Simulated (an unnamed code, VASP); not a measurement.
**PN in VASP and in the unnamed code**

Contents of INCAR:

```
PREC     = Accurate       # precision mode
ENCUT    = 600            # plane-wave cutoff, eV
EDIFF    = 1E-6           # SCF threshold, eV
ISMEAR   = 0              # smearing method
SIGMA    = 0.1            # smearing width, eV
LREAL    = F              # projectors in reciprocal space
LASPH    = T              # aspherical terms in the spheres
NELM     = 80             # most SCF steps
ALGO     = Normal         # electronic algorithm
ISIF     = 3              # what is computed and relaxed
LWAVE    = F              # write WAVECAR
LCHARG   = F              # write CHGCAR
GGA      = PE             # functional
IVDW     = 12             # dispersion correction
IBRION   = 2              # ionic algorithm
NSW      = 90             # ionic steps
EDIFFG   = -0.04          # ionic threshold
```

The input KPOINTS:

```
Automatic mesh
0
Gamma
  6 6 4
```

Contents of POSCAR:

```
PN
1.0
    2.9973376000      0.0000000000      0.0000000000
    0.0000000000      2.9973376000      0.0000000000
    0.0000000000      0.0000000000      3.9275320600
P N
1 1
Direct
    0.0000000000      0.0000000000      0.5000000000
    0.5000000000      0.5000000000      0.5000000000
```

Input for the unnamed code:

```yaml
crystal:
  lattice:
    - [2.9973376, 0.0, 0.0]
    - [0.0, 2.9973376, 0.0]
    - [0.0, 0.0, 3.92753206]
  atoms:
    - { symbol: P, position: [0.0, 0.0, 0.5] }
    - { symbol: "N", position: [0.5, 0.5, 0.5] }
basis:
  ecutwfc: 420
kpoints:
  mp_grid: { grid: [6, 6, 4] }
hamiltonian:
  xc: pbe
  dispersion: d3bj
scf:
  occupations: { method: gaussian, width: 0.1 }
  lower_state_search: "off"
output:
  forces: true
  stress: true
  eigenvalues: true
relax:
  adjacent_minimum: "off"
  f_tol: 0.04
  max_steps: 70
  cell: { stress_tol: 0.4 }
```

Alike in both runs: task relaxation of cell and atoms; functional PBE; dispersion D3(BJ); k mesh 6 × 6 × 4; occupations gaussian, width 0.1 eV; no spin polarisation.

```csv
,VASP,unnamed code
version,VASP 6.6.1,unnamed code
potentials or method,"VASP PAW PBE potentials, release 64 (P, N), cutoff 600 eV","scalar-relativistic, plane waves, PAW"
valence electrons in the cell,10,10
```

The unnamed code gave:

* gap on the k mesh at the Fermi level, each at its own relaxed structure (eV): none
* relaxed volume (Å³/atom): 9.28
* relaxed cell length with the largest relative difference (Å): 2.627

Q: What did VASP give for the same quantities?

A: gap on the k mesh at the Fermi level, each at its own relaxed structure (eV): none; relaxed volume (Å³/atom): 9.23; relaxed cell length with the largest relative difference (Å): 2.619.

A gap of «none» marks a metal or a gap that the smearing closes.

The k mesh is coarse, so the values compare programs but aren't converged. Noted on VASP's run: the volume moved by over 15 %.

Run times:

- unnamed code: 18 s of wall time on 1 thread of an Arm Neoverse N1, started by `dft run input.yaml --threads 1 --pin off --max-ram 2560MiB --backend cpu --events-out ev --progress --plain --runs-dir out`.

Each run was timed once on a host shared with other jobs, which can slow it. The unnamed code's time covers its whole relaxation, of 11 steps. The unnamed code was a development build. These times show the scale of the cost.
